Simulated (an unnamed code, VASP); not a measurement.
## WS2 in VASP and in the unnamed code

The input INCAR:

```
  PREC = Accurate
  ENCUT = 520
  EDIFF = 1E-6
  ISMEAR = 0
  SIGMA = 0.02
  LREAL = F
  LASPH = T
  NELM = 80
  ALGO = Normal
  ISIF = 2
  LWAVE = F
  LCHARG = F
  LDIPOL = T
  IDIPOL = 3
  DIPOL = 0.5 0.5 0.500
  GGA = PE
  IVDW = 12
  IBRION = 2
  NSW = 60
  EDIFFG = -0.01
```

The input KPOINTS:

```
Automatic mesh
0
Gamma
  12 12 1
```

File POSCAR:

```
WS2
1.0
    3.2861293629      0.0000000000      0.0000000000
   -1.6430646815      2.8458715084      0.0000000000
    0.0000000000      0.0000000000     32.2905332550
S W
2 1
Direct
    0.3333333333      0.6666666667      0.4512023243
    0.3333333333      0.6666666667      0.5488105803
    0.6666666667      0.3333333333      0.5000058761
```

Input for the unnamed code:

```yaml
crystal:
  lattice:
    - [3.2861293629, 0.0, 0.0]
    - [-1.6430646815, 2.8458715084, 0.0]
    - [0.0, 0.0, 32.290533255]
  atoms:
    - { symbol: S, position: [0.3333333333, 0.6666666667, 0.4512023243] }
    - { symbol: W, position: [0.6666666667, 0.3333333333, 0.5000058761] }
    - { symbol: S, position: [0.3333333333, 0.6666666667, 0.5488105803] }
  periodic: [true, true, false]
basis:
  ecutwfc: 420
kpoints:
  mp_grid: { grid: [12, 12, 1] }
  band_path:
    path:
      - [0, 0, 0]
      - [0.5, 0, 0]
      - [0.3333333333333, 0.3333333333333, 0]
      - [0, 0, 0]
    npoints: 8
hamiltonian:
  xc: pbe
  dispersion: d3bj
scf:
  occupations: { method: gaussian, width: 0.02 }
output:
  forces: true
  stress: true
  eigenvalues: true
  write_density: true
  write_potential: true
  elf: true
  volumetric_format: npy
relax:
  adjacent_minimum: "off"
  f_tol: 0.01
  max_steps: 40
```

Change from the starting cell: biaxial strain +0.040, atoms relaxed.

Alike in both runs: task relaxation of the atoms; functional PBE; dispersion D3(BJ); k mesh 12 × 12 × 1; occupations gaussian, width 0.02 eV; no spin polarisation.

|  | VASP | unnamed code |
| --- | --- | --- |
| version | VASP 6.6.1 | unnamed code |
| potentials or method | VASP PAW PBE potentials, release 64 (S, W_sv), cutoff 520 eV | scalar-relativistic, plane waves, PAW |
| valence electrons in the cell | 26 | 26 |

The unnamed code gave:

```
gap on the k mesh at the Fermi level, each at its own relaxed structure (eV) : 1.07
```

Task: Estimate VASP's values.

Result: gap on the k mesh at the Fermi level, each at its own relaxed structure (eV): 1.08.

The unnamed code's warnings: stress scf threshold loose, structure snapped to symmetry.

Spin-orbit coupling is off throughout.

How long it took:

- unnamed code: 51 s of wall time on 1 thread of an Arm Neoverse V2, started by `dft run input.yaml --threads 1 --pin off --max-ram 2560MiB --backend cpu --events-out ev --progress --plain --runs-dir out`.

Each run was timed once on a host shared with other jobs, which can slow it. The unnamed code's time covers its whole relaxation, of 5 steps. The unnamed code was a development build. These times show the scale of the cost.
